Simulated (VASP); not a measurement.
Crystal: YSe.

```xyz
2
Lattice="0.0000 2.8515 2.8515 2.8515 0.0000 2.8515 2.8515 2.8515 0.0000" Properties=species:S:1:pos:R:3 pbc="T T T"
Y     2.8515    2.8515    2.8515
Se    0.0000    0.0000    0.0000
```

* Program: VASP 6.6.1
* Task: relaxation of cell and atoms
* Functional: PBEsol
* Dispersion: D3(BJ)
* Potentials or basis: VASP PAW PBE potentials, release 64 (Y_sv, Se)
* Cutoff: 500 eV
* k mesh: 8 × 8 × 8
* Occupations: methfessel-paxton, width 0.1 eV
* Spin: no spin polarisation

At the start: pressure -3.5 GPa; volume 23.19 Å³/atom.

Q: Where does the relaxation end?

A: Over 3 steps the energy falls by 10.4 meV/atom and the volume is 22.27 Å³/atom (-3.9 %); space group Fm-3m (No. 225, to 0.1 Å) before and after.

Step by step:
```csv
step,energy change (eV),largest force (eV/Å),pressure (GPa),volume (Å³)
1,0.0000,0.0000,-3.49,46.37
2,-0.0054,0.0000,3.43,43.06
3,-0.0207,0.0000,-0.02,44.55
```

Final structure:
```
Y Se
1.0
     0.00000    2.81356    2.81356
     2.81356    0.00000    2.81356
     2.81356    2.81356    0.00000
Y Se
1 1
Cartesian
  2.8136 2.8136 2.8136
  0.0000 0.0000 0.0000
```

Caveat: the PAW data sets were made with another functional, which shifts forces and pressure a little; an odd number of electrons without spin polarisation forces a metal; a magnetic or distorted state may lie lower.

Timing: the PBEsol+D3(BJ) cell relaxation behind this (2 atoms in its input) took 66 s (wall time) on one MPI rank of Intel Xeon (Emerald Rapids). Command: `mpirun -np 1 vasp_std > vasp.out`. The host was shared, so the time is rough.
